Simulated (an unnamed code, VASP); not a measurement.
NbTe: VASP beside the unnamed code

```
CELL_PARAMETERS angstrom
3.65293 0.00000 0.00000
-1.82646 3.16353 0.00000
0.00000 0.00000 3.64428
ATOMIC_POSITIONS crystal
Te 0.66667 0.33333 0.00000
Nb 0.00000 0.00000 0.50000
```

Alike in both runs: task single point; functional PBE0; k mesh 4 × 4 × 4; occupations fermi-dirac, width 0.05 eV; no spin polarisation.

```csv
,VASP,unnamed code
version,VASP 6.6.1,unnamed code
potentials or method,"VASP PAW PBE potentials, release 64 (Te, Nb_sv)",unnamed-code PAW
plane-wave cutoff (eV),520,420
valence electrons in the cell,19,29
```

|  | VASP | unnamed code | unnamed code less VASP |
| --- | --- | --- | --- |
| gap on the k mesh at the Fermi level (eV) | none | none | - |
| pressure (GPa) | -0.8 | 0.0 | +0.82 |
| traceless stress, the component that is largest in VASP (GPa) | -2.01 | -1.84 | +0.171 |

A gap of «none» marks a metal or a gap that the smearing closes. VASP's potentials hold 19 valence electrons a cell and the unnamed code's 29, so a difference there can come from the potentials and not from the codes.

The k mesh is coarse, so the values compare programs but aren't converged. Spin-orbit coupling is off throughout.

Run times:

- unnamed code: 32 s of wall time on 2 threads of an Intel Xeon at 2.5 GHz (Skylake/Cascade Lake), started by `dft run input.yaml --threads 2 --pin off --max-ram 5632MiB --backend cpu --events-out ev --progress --plain --runs-dir out`.

Each time is that of a single run on a host shared with other jobs, which can slow it. A time includes anything else that the run computed. The unnamed code was a development build. These times show the scale of the cost.
